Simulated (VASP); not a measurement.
**KBr: single point with PBE**

KBr:

```
K Br
1.0
     0.00000    3.29250    3.29250
     3.29250    0.00000    3.29250
     3.29250    3.29250    0.00000
K Br
1 1
Direct
  0.95444 0.00000 0.00000
  0.50000 0.50000 0.50000
```

This cell differs from its parent crystal: atom 1 (K) moved by (-0.150, -0.150) A along y and z.

| Item | Value |
| --- | --- |
| Program | VASP 6.6.1 |
| Task | single point |
| Functional | PBE |
| Potentials or basis | VASP PAW PBE potentials, release 64 (K_sv, Br) |
| Cutoff | 520 eV |
| k mesh | 6 × 6 × 6 |
| Occupations | gaussian, width 0.05 eV |
| Spin | no spin polarisation |
| Dipole correction | no |
| Further INCAR settings | ALGO = Normal; EDIFF = 1e-06; NBANDS = 15 |

```
Pressure               : 1.1 GPa
Largest force          : 0.281 eV/Å
Band gap on the k mesh : 4.46 eV
```

Forces on the atoms (eV/Å):
```
K    0.000  0.199  0.199
Br   0.000 -0.199 -0.199
```

Stress tensor (GPa, compression positive):
```
 0.80  0.00  0.00
 0.00  1.29 -0.13
 0.00 -0.13  1.29
```

Levels at points of the mesh, in eV from the valence-band top:
```tsv
k point	band 4	band 5	band 6	band 7	band 8	band 9	band 10	band 11	band 12	band 13
(0.00, 0.00, 0.00)	-11.22	-11.21	-0.01	0.00	0.00	4.46	7.61	7.66	7.69	8.48
(0.50, 0.00, 0.00)	-11.23	-10.97	-1.18	-0.33	-0.33	6.61	8.28	9.61	9.79	10.09
(0.00, 0.50, 0.00)	-11.23	-10.95	-1.18	-0.32	-0.31	6.59	8.20	9.60	9.62	10.23
(0.50, 0.50, 0.00)	-11.26	-11.24	-0.80	-0.29	-0.28	5.90	7.22	9.14	9.42	10.19
(0.00, 0.50, 0.50)	-11.26	-11.23	-0.81	-0.29	-0.28	5.92	7.21	9.41	9.57	9.73
```

Run time: 83 s on 1 thread of Intel(R) Xeon(R) Platinum 8375C CPU @ 2.90GHz (Ice Lake) (shared host), peak memory 0.22 GiB.

Caveat: the cell differs from its parent crystal (atom 1 (K) moved by (-0.150, -0.150) A along y and z).
